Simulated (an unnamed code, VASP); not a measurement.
Ge: VASP beside the unnamed code

```
Ge
1.0
     0.00000    2.83788    2.83788
     2.83788    0.00000    2.83788
     2.83788    2.83788    0.00000
Ge
2
Direct
  0.49919 0.47788 0.54726
  0.75081 0.77212 0.70274
```

Change from the starting cell: all atoms moved at random, sigma 0.25 Å a component; relaxed back.

Alike in both runs: task relaxation of cell and atoms; functional PBEsol; k mesh 10 × 10 × 10; occupations gaussian, width 0.15 eV; no spin polarisation.

|  | VASP | unnamed code |
| --- | --- | --- |
| version | VASP 6.6.1 | unnamed code |
| potentials or method | VASP PAW PBE potentials, release 64 (Ge_d) | scalar-relativistic, plane waves, PAW |
| plane-wave cutoff (eV) | 600 | 420 |
| valence electrons in the cell | 28 | 28 |

|  | VASP | unnamed code | unnamed code less VASP |
| --- | --- | --- | --- |
| gap on the k mesh at the Fermi level, each at its own relaxed structure (eV) | none | none | - |
| relaxed volume (Å³/atom) | 22.86 | 22.85 | -0.001 |
| relaxed length of the cell vector where the two differ most in proportion (Å) | 4.012 | 4.016 | +0.0033 |

VASP's potentials were made for PBE, not for PBEsol. A gap of «none» marks a metal or a gap that the smearing closes.

Time and hardware:

|  | VASP | unnamed code |
| --- | --- | --- |
| wall time | not given | 125 s |
| run on | 1 core | 1 thread |
| processor | Intel Xeon 6975P-C (Granite Rapids) | virtual AMD Turin (Zen 5) |
| launch command | `mpirun -np 1 vasp_std > vasp.out` | `dft run input.yaml --threads 1 --pin off --max-ram 2560MiB --backend cpu --events-out ev --progress --plain --runs-dir out` |

Each time is that of a single run on a host shared with other jobs, which can slow it. The unnamed code's time covers its whole relaxation, of 5 steps. The unnamed code was a development build.
